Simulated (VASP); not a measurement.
# Zr3PdSe4 (P4/mmm) in VASP: single point with PBE

Aim: the single point of Zr3PdSe4 with PBE.

Everything below comes from runs of VASP 6.6.1. Logs are shortened: lines on timing, memory, paths and dates and some standing lists are left out, and cuts for length are marked.

## Step 1: The cell of the first run

Symmetry: P4/mmm, No. 123, tetragonal system. Conventional cell: a = 6.793 Å, b = 6.793 Å, c = 5.615 Å, α = 90.00°, β = 90.00°, γ = 90.00°. Zr (site symmetry 4mm) has 2 Zr at 2.56 to 3.05 Å and 4 Se at 2.62 Å within 3.4 Å. Within 3.7 Å of Zr (site symmetry 4/mmm) lie 2 Pd at 2.81 Å and 8 Se at 3.62 Å. Within 3.7 Å of Pd (site symmetry 4/mmm) lie 2 Zr at 2.81 Å. Within 3.3 Å of Se (site symmetry m2m) lie 3 Se at 2.52 to 3.02 Å and 2 Zr at 2.62 Å.

The cell was generated, and may not be a known phase.

## Step 2: Single point, PBE

INCAR reads:

```
ALGO = Normal
EDIFF = 1E-6
ENCUT = 500
GGA = PE
GGA_COMPAT = F
ISIF = 2
ISMEAR = 0
LASPH = T
LCHARG = F
LREAL = F
LWAVE = F
NBANDS = 45
NELM = 120
PREC = Accurate
SIGMA = 0.15
```

KPOINTS reads:

```
k-points
0
Gamma
  2 2 2
```

POSCAR reads:

```
Zr3PdSe4
1.0
    6.7934996199      0.0000000000      0.0000000000
    0.0000000000      6.7934996199      0.0000000000
    0.0000000000      0.0000000000      5.6148197560
Zr Pd Se
3 1 4
Direct
    0.0000000000      0.0000000000      0.7715999566
    0.0000000000      0.0000000000      0.2284000434
    0.5000000000      0.5000000000      0.5000000000
    0.5000000000      0.5000000000      0.0000000000
    0.6858054967      0.0000000000      0.5000000000
    0.3141945033      0.0000000000      0.5000000000
    0.0000000000      0.6858054967      0.5000000000
    0.0000000000      0.3141945033      0.5000000000
```

Potentials or basis: VASP PAW PBE potentials, release 64 (Zr_sv, Pd, Se).

On the command line:

```sh
$ cat potpaw_PBE.64/Zr_sv/POTCAR potpaw_PBE.64/Pd/POTCAR potpaw_PBE.64/Se/POTCAR > POTCAR
$ mpirun -np 1 vasp_std > vasp.out
```

OUTCAR:

```text
EDIFF = 1E-6
   ENCUT = 500
   GGA = PE
   ISIF = 2
   ISMEAR = 0
   LASPH = T
   LREAL = F
   NELM = 120
   PREC = Accurate

 ion  position               nearest neighbor table
   1  0.000  0.000  0.772-   2 2.56   5 2.62   6 2.62   7 2.62   8 2.62   2 3.05
   2  0.000  0.000  0.228-   1 2.56   5 2.62   6 2.62   7 2.62   8 2.62   1 3.05
   3  0.500  0.500  0.500-   4 2.81   4 2.81
   4  0.500  0.500  0.000-   3 2.81   3 2.81
   5  0.686  0.000  0.500-   6 2.52   2 2.62   1 2.62
   6  0.314  0.000  0.500-   5 2.52   2 2.62   1 2.62
   7  0.000  0.686  0.500-   8 2.52   2 2.62   1 2.62
   8  0.000  0.314  0.500-   7 2.52   2 2.62   1 2.62

  LATTYP: Found a simple tetragonal cell.
 ALAT       =     6.7934996199
 C/A-ratio  =     0.8264988695

  Lattice vectors:

 A1 = (   6.7934996199,   0.0000000000,   0.0000000000)
 A2 = (   0.0000000000,   6.7934996199,   0.0000000000)
 A3 = (   0.0000000000,   0.0000000000,   5.6148197560)

Analysis of symmetry for initial positions (statically):
=====================================================================
 Subroutine PRICEL returns:
 Original cell was already a primitive cell.

 Routine SETGRP: Setting up the symmetry group for a
 simple tetragonal supercell.

 Subroutine GETGRP returns: Found 16 space group operations
 (whereof 16 operations were pure point group operations)
 out of a pool of 16 trial point group operations.

The static configuration has the point symmetry D_4h.

Analysis of symmetry for dynamics (positions and initial velocities):
=====================================================================
 Subroutine PRICEL returns:
 Original cell was already a primitive cell.

 Routine SETGRP: Setting up the symmetry group for a
 simple tetragonal supercell.

 Subroutine GETGRP returns: Found 16 space group operations
 (whereof 16 operations were pure point group operations)
 out of a pool of 16 trial point group operations.

The dynamic configuration has the point symmetry D_4h.

 Subroutine INISYM returns: Found 16 space group operations
 (whereof 16 operations are pure point group operations),
 and found     1 'primitive' translations

----------------------------------------------------------------------------------------

                                     Primitive cell

  volume of cell :     259.1331

  direct lattice vectors                    reciprocal lattice vectors
     6.793499620  0.000000000  0.000000000     0.147199537  0.000000000  0.000000000
     0.000000000  6.793499620  0.000000000     0.000000000  0.147199537  0.000000000
     0.000000000  0.000000000  5.614819756     0.000000000  0.000000000  0.178100107

  length of vectors
     6.793499620  6.793499620  5.614819756     0.147199537  0.147199537  0.178100107

  position of ions in fractional coordinates (direct lattice)
     0.000000000  0.000000000  0.771599957
     0.000000000  0.000000000  0.228400043
     0.500000000  0.500000000  0.500000000
     0.500000000  0.500000000  0.000000000
     0.685805497  0.000000000  0.500000000
     0.314194503  0.000000000  0.500000000
     0.000000000  0.685805497  0.500000000
     0.000000000  0.314194503  0.500000000

  ion indices of the primitive-cell ions
   primitive index   ion index
                 1           1
                 2           2
                 3           3
                 4           4
                 5           5
                 6           6
                 7           7
                 8           8

----------------------------------------------------------------------------------------

 KPOINTS: k-points

Automatic generation of k-mesh.
 Grid dimensions read from file:
 generate k-points for:    2    2    2

 Generating k-lattice:

  Cartesian coordinates                     Fractional coordinates (reciprocal lattice)
     0.073599769  0.000000000  0.000000000     0.500000000  0.000000000  0.000000000
     0.000000000  0.073599769  0.000000000     0.000000000  0.500000000  0.000000000
     0.000000000  0.000000000  0.089050054     0.000000000  0.000000000  0.500000000

  Length of vectors
     0.073599769  0.073599769  0.089050054

  Shift w.r.t. Gamma in fractional coordinates (k-lattice)
     0.000000000  0.000000000  0.000000000

 Subroutine IBZKPT returns following result:
 ===========================================

 Found      6 irreducible k-points:

 Following reciprocal coordinates:
            Coordinates               Weight
  0.000000  0.000000  0.000000      1.000000
  0.500000  0.000000  0.000000      2.000000
  0.500000  0.500000  0.000000      1.000000
  0.000000  0.000000  0.500000      1.000000
  0.500000  0.000000  0.500000      2.000000
  0.500000  0.500000  0.500000      1.000000
   k-points           NKPTS =      6   k-points in BZ     NKDIM =      6   number of bands    NBANDS=     45
   number of dos      NEDOS =    301   number of ions     NIONS =      8
   total plane-waves  NPLWV = 105000
   dimension x,y,z NGX =    50 NGY =   50 NGZ =   42
   dimension x,y,z NGXF=   100 NGYF=  100 NGZF=   84
   ions per type =               3   1   4
   NGX,Y,Z   is equivalent  to a cutoff of  12.24, 12.24, 12.44 a.u.
   NGXF,Y,Z  is equivalent  to a cutoff of  24.47, 24.47, 24.87 a.u.
 SYSTEM =  unknown system
   PREC   = accura    normal or accurate (medium, high low for compatibility)
   ISTART =      0    job   : 0-new  1-cont  2-samecut
   ICHARG =      2    charge: 1-file 2-atom 10-const
   ISPIN  =      1    spin polarized calculation?
   LNONCOLLINEAR =      F non collinear calculations
   LSORBIT =      F    spin-orbit coupling
   LASPH  =      T    aspherical Exc in radial PAW
   ENCUT  =  500.0 eV  36.75 Ry    6.06 a.u.  12.39 12.39 10.24*2*pi/ulx,y,z
   NELM   =    120;   NELMIN=  2; NELMDL= -5     # of ELM steps
   EDIFF  = 0.1E-05   stopping-criterion for ELM
   LREAL  =      F    real-space projection
   EDIFFG = 0.1E-04   stopping-criterion for IOM
   NSW    =      0    number of steps for IOM
   IBRION =     -1    ionic relax: 0-MD 1-quasi-New 2-CG
   NFREE  =      0    steps in history (QN), initial steepest desc. (CG)
   ISIF   =      2    stress and relaxation
   ISYM   =      2    0-nonsym 1-usesym 2-fastsym
   POTIM  = 0.5000    time-step for ionic-motion
   TEBEG  =    0.0;   TEEND  =   0.0 temperature during run
   PSTRESS=    0.0 pullay stress
   NELECT =      70.0000    total number of electrons
   NUPDOWN=      -1.0000    fix difference up-down
   EMIN   =  10.00;   EMAX   =-10.00  energy-range for DOS
   EFERMI =   0.00;   METHOD = LEGACY
   ISMEAR =     0;   SIGMA  =   0.15  broadening in eV -4-tet -1-fermi 0-gaus
   EFERMI_NEDOS =   21; number of points for ismear=-14 and -15
   IALGO  =     38    algorithm
   IMIX   =      4    mixing-type and parameters
     AMIX     =   0.40;   BMIX     =  1.00
     AMIX_MAG =   1.60;   BMIX_MAG =  1.00
  volume/ion in A,a.u.               =      32.39       218.59
  Fermi-wavevector in a.u.,A,eV,Ry     =   1.058278  1.999856 15.237883  1.119953
  Thomas-Fermi vector in A             =   2.193582
   LORBIT       =      0    0 simple, 1 ext, 2 COOP (PROOUT), +10 PAW based schemes
   GGA     = PE    functional components
   LHFCALC =     F    Hartree Fock is set to
   AEXX    =    0.0000 exact exchange contribution
   IVDW    =     0    specifies the selected vdW correction
   LEPSILON=     F    determine dielectric tensor
   LRPA    =     F    only Hartree local field effects (RPA)
 non-spin polarized calculation
 Gauss-broadening in eV      SIGMA  =   0.15
  energy-cutoff  :      500.00
  volume of cell :      259.13
 maximum number of plane-waves:      6588
 NGX is ok and might be reduce to    50

 number of electron      69.9999995 magnetization

 Free energy of the ion-electron system (eV)
  ---------------------------------------------------
  ext. energy  EPLUGINS =         0.00000000
  ---------------------------------------------------
  free energy    TOTEN  =       -40.99305663 eV

  energy without entropy =      -40.93317593  energy(sigma->0) =      -40.96311628

 E-fermi :   3.3517     XC(G=0):  -8.4405

 val. band max:        3.2765364022   @ k =   0.5000   0.5000   0.5000
 cond. band min:       3.4472293425   @ k =   0.0000   0.0000   0.5000
 fundamental gap:      0.1706929403
 Fermi energy:         3.3517082473

 k-point     1 :       0.0000    0.0000    0.0000
  band No.  band energies     occupation
      1     -47.4606      2.00000
      2     -45.9142      2.00000
      3     -45.6083      2.00000
      4     -25.5120      2.00000
      5     -25.5120      2.00000
      6     -25.0675      2.00000
[... 37 lines left out ...]
     44       5.4952      0.00000
     45       5.5720      0.00000

 k-point     2 :       0.5000    0.0000    0.0000
  band No.  band energies     occupation
      1     -47.4606      2.00000
      2     -45.9142      2.00000
      3     -45.6083      2.00000
      4     -25.5121      2.00000
      5     -25.5120      2.00000
      6     -25.0675      2.00000
[... 37 lines left out ...]
     44       5.3574      0.00000
     45       5.9823      0.00000

 k-point     3 :       0.5000    0.5000    0.0000
  band No.  band energies     occupation
      1     -47.4606      2.00000
      2     -45.9142      2.00000
      3     -45.6083      2.00000
      4     -25.5121      2.00000
      5     -25.5121      2.00000
      6     -25.0675      2.00000
[... 37 lines left out ...]
     44       4.8517      0.00000
     45       5.9072      0.00000

 k-point     4 :       0.0000    0.0000    0.5000
  band No.  band energies     occupation
      1     -47.4601      2.00000
      2     -45.8718      2.00000
      3     -45.6537      2.00000
      4     -25.5122      2.00000
      5     -25.5122      2.00000
      6     -25.0793      2.00000
[... 37 lines left out ...]
     44       4.3820      0.00000
     45       4.4164      0.00000

 k-point     5 :       0.5000    0.0000    0.5000
  band No.  band energies     occupation
      1     -47.4601      2.00000
      2     -45.8718      2.00000
      3     -45.6537      2.00000
      4     -25.5123      2.00000
      5     -25.5122      2.00000
      6     -25.0793      2.00000
[... 37 lines left out ...]
     44       4.9117      0.00000
     45       5.4157      0.00000

 k-point     6 :       0.5000    0.5000    0.5000
  band No.  band energies     occupation
      1     -47.4601      2.00000
      2     -45.8718      2.00000
      3     -45.6537      2.00000
      4     -25.5123      2.00000
      5     -25.5123      2.00000
      6     -25.0793      2.00000
[... 37 lines left out ...]
     44       4.8421      0.00000
     45       5.2045      0.00000

------------------------ aborting loop because EDIFF is reached ----------------------------------------

  FORCE on cell =-STRESS in cart. coord.  units (eV):
  Direction    XX          YY          ZZ          XY          YZ          ZX
  --------------------------------------------------------------------------------------
  -------------------------------------------------------------------------------------
  Total       -0.0624925     -0.0624925     -0.0606916      0.0000000      0.0000000      0.0000000
  in kB       -0.3863805     -0.3863805     -0.3752464      0.0000000      0.0000000      0.0000000
  external PRESSURE =      -0.3826692 kB  Pullay stress =       0.0000000 kB

 VOLUME and BASIS-vectors are now :
 -----------------------------------------------------------------------------
  energy-cutoff  :      500.00
  volume of cell :      259.13
      direct lattice vectors                 reciprocal lattice vectors
     6.793499620  0.000000000  0.000000000     0.147199537  0.000000000  0.000000000
     0.000000000  6.793499620  0.000000000     0.000000000  0.147199537  0.000000000
     0.000000000  0.000000000  5.614819756     0.000000000  0.000000000  0.178100107

 POSITION                                       TOTAL-FORCE (eV/Angst)
 -----------------------------------------------------------------------------------
      0.00000      0.00000      4.33239         0.000000      0.000000     -0.075169
      0.00000      0.00000      1.28243        -0.000000      0.000000      0.075169
      3.39675      3.39675      2.80741         0.000000      0.000000      0.000000
      3.39675      3.39675      0.00000         0.000000      0.000000      0.000000
      4.65902      0.00000      2.80741         0.059627      0.000000      0.000000
      2.13448      0.00000      2.80741        -0.059627      0.000000      0.000000
      0.00000      4.65902      2.80741         0.000000      0.059627     -0.000000
      0.00000      2.13448      2.80741        -0.000000     -0.059627      0.000000
 -----------------------------------------------------------------------------------
    total drift:                                0.000000     -0.000000      0.000000

  FREE ENERGIE OF THE ION-ELECTRON SYSTEM (eV)
  ---------------------------------------------------
  free  energy   TOTEN  =       -40.9930566281 eV

  energy  without entropy=      -40.9331759282  energy(sigma->0) =      -40.96311628
```

Run time: 2.5 min. Hardware: 1 thread of Intel Xeon 8481C, shared host; peak memory 0.34 GiB.

What came out:

```
Free energy            : -40.9931 eV
Pressure               : 0.0 GPa
Largest force          : 0.075 eV/Å
Band gap on the k mesh : zero (bands 35 and 36 overlap by 0.72 eV)
```

Forces in eV/Å, atoms in the order of the input:
```
Zr   0.000  0.000 -0.075
Zr   0.000  0.000  0.075
Zr   0.000  0.000  0.000
Pd   0.000  0.000  0.000
Se   0.060  0.000  0.000
Se  -0.060  0.000  0.000
Se   0.000  0.060  0.000
Se   0.000 -0.060  0.000
```

Caveat: the k points lie up to 0.56 Å⁻¹ apart, too coarse for converged energies and pressures of a metal.

The gap in the log of VASP goes by the Fermi energy; the results here count the filled bands.